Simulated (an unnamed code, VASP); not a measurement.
**Two plane-wave programs on HgTe**

```xyz
6
Lattice="4.6750 0.0000 0.0000 -2.3375 4.0487 0.0000 0.0000 0.0000 10.3861" Properties=species:S:1:pos:R:3 pbc="T T T"
Hg    0.7222    1.2509    0.0000
Hg   -1.6153    2.7978    6.9240
Hg    3.2306    0.0000    3.4620
Te    1.1428    1.9794    5.1930
Te    3.4803    2.0693    1.7310
Te    2.3894    0.0000    8.6551
```

Alike in both runs: task single point; functional r2SCAN; k mesh 6 × 6 × 4; occupations gaussian, width 0.05 eV; no spin polarisation.

|  | VASP | unnamed code |
| --- | --- | --- |
| version | VASP 6.6.1 | unnamed code |
| potentials or method | VASP PAW PBE potentials, release 64 (Hg, Te), cutoff 520 eV | scalar-relativistic, plane waves, PAW |
| valence electrons in the cell | 54 | 108 |

The unnamed code gave:

```
gap on the k mesh at the Fermi level (eV) : 0.96
least direct gap on the mesh (eV)         : 1.13
pressure (GPa)                            : 0.0
rms of the force components (eV/Å)        : 0.001
```

**Question.** Estimate VASP's values.

**Answer.** gap on the k mesh at the Fermi level (eV): 0.94; least direct gap on the mesh (eV): 1.11; pressure (GPa): 0.1; rms of the force components (eV/Å): 0.015.

VASP's potentials were made for PBE, not for r2SCAN. Atom by atom the forces differ by 0.015 eV/Å (rms over components). VASP's potentials hold 54 valence electrons a cell and the unnamed code's 108, so a difference there can come from the potentials and not from the codes.

Neither program's run includes spin-orbit coupling.

Time and hardware:

|  | VASP | unnamed code |
| --- | --- | --- |
| wall time | not given | 55 s |
| run on | 1 core | 1 thread |
| processor | Intel Xeon 8259CL | Arm Neoverse V1 |
| launch command | `mpirun -np 1 vasp_std > vasp.out` | `dft run input.yaml --threads 1 --pin off --max-ram 2560MiB --backend cpu --events-out ev --progress --plain --runs-dir out` |

Each time is that of a single run on a shared host, so it is rough. A time includes anything else that the run computed. The unnamed code was a development build. These times show the scale of the cost.
